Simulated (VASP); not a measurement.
# TlPd (P1) in VASP: further runs

TlPd is run at these levels: PBE; tasks: single point.

Everything below comes from runs of VASP 6.6.1. Logs are shortened: lines on timing, memory, paths and dates and some standing lists are left out, and cuts for length are marked.

## (1) The cell of the first run

The typed cell holds 2 atoms: a = 4.120 Å, b = 4.120 Å, c = 4.120 Å, α = 60.00°, β = 60.00°, γ = 60.00°.

## (2) Single point, PBE

Contents of INCAR:

```
PREC = Accurate
ENCUT = 500
EDIFF = 1E-6
ISMEAR = 0
SIGMA = 0.1
LREAL = False
LASPH = True
NELM = 120
ALGO = Normal
ISIF = 2
LWAVE = False
LCHARG = True
GGA = PE
LELF = True
LVHAR = True
NBANDS = 18
GGA_COMPAT = False
```

Contents of KPOINTS:

```
regular mesh
0
Gamma
  6 6 6
```

Contents of POSCAR:

```
TlPd
1.0
    0.0000000000      2.9133336200      2.9133336200
    2.9133336200      0.0000000000      2.9133336200
    2.9133336200      2.9133336200      0.0000000000
Tl Pd
1 1
Direct
    0.2448760000      0.2635180000      0.2443870000
    0.0065910000      0.0029090000     -0.0029410000
```

Potentials or basis: VASP PAW PBE potentials, release 64 (Tl_d, Pd).

Started as:

```console
$ cat potpaw_PBE.64/Tl_d/POTCAR potpaw_PBE.64/Pd/POTCAR > POTCAR
$ mpirun -np 1 vasp_std > vasp.out
```

OUTCAR:

```text
PREC = Accurate
   ENCUT = 500
   EDIFF = 1E-6
   ISMEAR = 0
   LREAL = False
   LASPH = True
   NELM = 120
   ISIF = 2
   GGA = PE

 ion  position               nearest neighbor table
   1  0.245  0.264  0.244-   2 2.49   2 2.51   2 2.53   2 2.56
   2  0.007  0.003  0.997-   1 2.49   1 2.51   1 2.53   1 2.56

  LATTYP: Found a face centered cubic cell.
 ALAT       =     5.8266672400

  Lattice vectors:

 A1 = (   0.0000000000,   2.9133336200,   2.9133336200)
 A2 = (   2.9133336200,   0.0000000000,   2.9133336200)
 A3 = (   2.9133336200,   2.9133336200,   0.0000000000)

Analysis of symmetry for initial positions (statically):
=====================================================================
 Subroutine PRICEL returns:
 Original cell was already a primitive cell.

 Routine SETGRP: Setting up the symmetry group for a
 face centered cubic supercell.

 Subroutine GETGRP returns: Found  1 space group operations
 (whereof  1 operations were pure point group operations)
 out of a pool of 48 trial point group operations.

The static configuration has the point symmetry C_1 .

Analysis of symmetry for dynamics (positions and initial velocities):
=====================================================================
 Subroutine PRICEL returns:
 Original cell was already a primitive cell.

 Routine SETGRP: Setting up the symmetry group for a
 face centered cubic supercell.

 Subroutine GETGRP returns: Found  1 space group operations
 (whereof  1 operations were pure point group operations)
 out of a pool of 48 trial point group operations.

The dynamic configuration has the point symmetry C_1 .

 Subroutine INISYM returns: Found  1 space group operations
 (whereof  1 operations are pure point group operations),
 and found     1 'primitive' translations

----------------------------------------------------------------------------------------

                                     Primitive cell

  volume of cell :      49.4539

  direct lattice vectors                    reciprocal lattice vectors
     0.000000000  2.913333620  2.913333620    -0.171624697  0.171624697  0.171624697
     2.913333620  0.000000000  2.913333620     0.171624697 -0.171624697  0.171624697
     2.913333620  2.913333620  0.000000000     0.171624697  0.171624697 -0.171624697

  length of vectors
     4.120075917  4.120075917  4.120075917     0.297262695  0.297262695  0.297262695

  position of ions in fractional coordinates (direct lattice)
     0.244876000  0.263518000  0.244387000
[... 77 lines left out ...]
   NELM   =    120;   NELMIN=  2; NELMDL= -5     # of ELM steps
   EDIFF  = 0.1E-05   stopping-criterion for ELM
   LREAL  =      F    real-space projection
   EDIFFG = 0.1E-04   stopping-criterion for IOM
   NSW    =      0    number of steps for IOM
   IBRION =     -1    ionic relax: 0-MD 1-quasi-New 2-CG
   NFREE  =      0    steps in history (QN), initial steepest desc. (CG)
   ISIF   =      2    stress and relaxation
   ISYM   =      2    0-nonsym 1-usesym 2-fastsym
   POTIM  = 0.5000    time-step for ionic-motion
   TEBEG  =    0.0;   TEEND  =   0.0 temperature during run
   PSTRESS=    0.0 pullay stress
   NELECT =      23.0000    total number of electrons
   NUPDOWN=      -1.0000    fix difference up-down
   EMIN   =  10.00;   EMAX   =-10.00  energy-range for DOS
   EFERMI =   0.00;   METHOD = LEGACY
   ISMEAR =     0;   SIGMA  =   0.10  broadening in eV -4-tet -1-fermi 0-gaus
   EFERMI_NEDOS =   21; number of points for ismear=-14 and -15
   IALGO  =     38    algorithm
   IMIX   =      4    mixing-type and parameters
     AMIX     =   0.40;   BMIX     =  1.00
     AMIX_MAG =   1.60;   BMIX_MAG =  1.00
  volume/ion in A,a.u.               =      24.73       166.87
  Fermi-wavevector in a.u.,A,eV,Ry     =   1.268383  2.396897 21.889005  1.608797
  Thomas-Fermi vector in A             =   2.401481
   LORBIT       =      0    0 simple, 1 ext, 2 COOP (PROOUT), +10 PAW based schemes
   GGA     = PE    functional components
   LHFCALC =     F    Hartree Fock is set to
   AEXX    =    0.0000 exact exchange contribution
   IVDW    =     0    specifies the selected vdW correction
   LEPSILON=     F    determine dielectric tensor
   LRPA    =     F    only Hartree local field effects (RPA)
 non-spin polarized calculation
 Gauss-broadening in eV      SIGMA  =   0.10
  energy-cutoff  :      500.00
  volume of cell :       49.45
 maximum number of plane-waves:      1278
   NGX = 15   NGY = 15   NGZ = 15

 number of electron      23.0000002 magnetization

 Free energy of the ion-electron system (eV)
  ---------------------------------------------------
  ext. energy  EPLUGINS =         0.00000000
  ---------------------------------------------------
  free energy    TOTEN  =        -6.40141294 eV

  energy without entropy =       -6.39351998  energy(sigma->0) =       -6.39746646

 E-fermi :   5.9267     XC(G=0): -10.2343

 val. band max:        5.9261900968   @ k =   0.3333   0.0000   0.5000
 cond. band min:       5.9356871949   @ k =   0.0000   0.5000   0.3333
 fundamental gap:      0.0094970981
 Fermi energy:         5.9267018337

 k-point     1 :       0.0000    0.0000    0.0000
  band No.  band energies     occupation
      1      -5.5226      2.00000
      2      -5.5117      2.00000
      3      -5.4981      2.00000
      4      -5.3933      2.00000
      5      -5.3913      2.00000
      6      -2.6804      2.00000
[... 481 lines left out ...]
      5      -5.3218      2.00000
      6      -1.5649      2.00000
[... 10 lines left out ...]
     17      16.9651      0.00000
     18      18.0663      0.00000

 [... further k-points ...]

------------------------ aborting loop because EDIFF is reached ----------------------------------------

  FORCE on cell =-STRESS in cart. coord.  units (eV):
  Direction    XX          YY          ZZ          XY          YZ          ZX
  --------------------------------------------------------------------------------------
  -------------------------------------------------------------------------------------
  Total        4.9521572      4.9182238      4.9668691      0.0196556     -0.4401143      0.8032096
  in kB      160.4369316    159.3375796    160.9135599      0.6367912    -14.2585518     26.0218894
  external PRESSURE =     160.2293570 kB  Pullay stress =       0.0000000 kB

 VOLUME and BASIS-vectors are now :
 -----------------------------------------------------------------------------
  energy-cutoff  :      500.00
  volume of cell :       49.45
      direct lattice vectors                 reciprocal lattice vectors
     0.000000000  2.913333620  2.913333620    -0.171624697  0.171624697  0.171624697
     2.913333620  0.000000000  2.913333620     0.171624697 -0.171624697  0.171624697
     2.913333620  2.913333620  0.000000000     0.171624697  0.171624697 -0.171624697

 POSITION                                       TOTAL-FORCE (eV/Angst)
 -----------------------------------------------------------------------------------
      1.47970      1.42539      1.48112        -0.241730      0.442582     -0.008319
      2.91324      2.92397      0.02768         0.241730     -0.442582      0.008319
 -----------------------------------------------------------------------------------
    total drift:                                0.000081     -0.000093      0.000055

  FREE ENERGIE OF THE ION-ELECTRON SYSTEM (eV)
  ---------------------------------------------------
  free  energy   TOTEN  =        -6.4014129360 eV

  energy  without entropy=       -6.3935199836  energy(sigma->0) =       -6.39746646
```

stdout:

```text
POSCAR found type information on POSCAR TlPd
 POSCAR found :  2 types and       2 ions
 scaLAPACK will be used
 LDA part: xc-table for (Slater+PW92), standard interpolation
 POSCAR, INCAR and KPOINTS ok, starting setup
 FFT: planning ... GRIDC
 FFT: planning ... GRID_SOFT
 FFT: planning ... GRID
 WAVECAR not read
 entering main loop
```

Wall time 89 s (1 thread of Intel Xeon 8259CL, shared host); peak memory 0.24 GiB.

What came out:

```
Free energy            : -6.4014 eV
Pressure               : 16.0 GPa
Largest force          : 0.504 eV/Å
Band gap on the k mesh : zero (an odd number of electrons rules out a gap without spin polarisation)
```

Forces in eV/Å, atoms in the order of the input:
```
Tl  -0.242  0.443 -0.008
Pd   0.242 -0.443  0.008
```

Caveat: the cell stands under pressure; spin-orbit coupling is left out, which moves the levels of the heavy elements.

## (3) Single point, PBE

Contents of INCAR:

```
SYSTEM = TlPd
ALGO = Normal
EDIFF = 1E-6
ENCUT = 500
GGA = PE
GGA_COMPAT = .FALSE.
ISIF = 2
ISMEAR = 0
LASPH = .TRUE.
LCHARG = .FALSE.
LREAL = .FALSE.
LWAVE = .FALSE.
NBANDS = 18
NELM = 120
PREC = Accurate
SIGMA = 0.1
```

Contents of KPOINTS:

```
k-points
0
G
  6 6 6
  0 0 0
```

POSCAR is that of step 2.

Potentials or basis: VASP PAW PBE potentials, release 64 (Tl_d, Pd).

Started as:

```console
$ cat potpaw_PBE.64/Tl_d/POTCAR potpaw_PBE.64/Pd/POTCAR > POTCAR
$ mpirun -np 1 vasp_std > vasp.out
```

It took 81 s on 1 thread of Intel Xeon 8259CL, shared host; peak memory 0.24 GiB.

The run converged. Its results:

```
Free energy            : -6.4014 eV
Pressure               : 16.0 GPa
Largest force          : 0.504 eV/Å
Band gap on the k mesh : zero (an odd number of electrons rules out a gap without spin polarisation)
```

Forces in eV/Å, atoms in the order of the input:
```
Tl  -0.242  0.443 -0.008
Pd   0.242 -0.443  0.008
```

Stress tensor (GPa, compression positive):
```
16.04  0.06  2.60
 0.06 15.93 -1.43
 2.60 -1.43 16.09
```

Levels at points of the mesh, in eV from the Fermi level:
| k point | band 10 | band 11 | band 12 | band 13 | band 14 | band 15 |
| --- | --- | --- | --- | --- | --- | --- |
| (0.00, 0.00, 0.00) | -2.10 | -2.10 | 7.04 | 7.88 | 7.90 | 7.91 |
| (0.50, 0.00, 0.00) | -2.12 | -2.09 | -1.31 | 5.16 | 5.26 | 7.42 |
| (0.00, 0.50, 0.00) | -2.11 | -2.08 | -1.30 | 5.05 | 5.18 | 7.47 |
| (0.00, 0.00, 0.50) | -2.13 | -2.08 | -1.31 | 5.08 | 5.26 | 7.44 |
| (0.50, 0.50, 0.50) | -2.13 | -2.08 | -1.30 | 5.06 | 5.23 | 7.45 |
| (0.50, 0.50, 0.00) | -2.16 | -1.58 | -0.30 | 1.92 | 1.92 | 6.27 |
| (0.00, 0.50, 0.50) | -2.14 | -1.58 | -0.30 | 1.91 | 1.93 | 6.27 |
| (0.50, 0.00, 0.50) | -2.13 | -1.58 | -0.30 | 1.90 | 1.93 | 6.27 |

Caveat: the cell stands under pressure; spin-orbit coupling is left out, which moves the levels of the heavy elements.
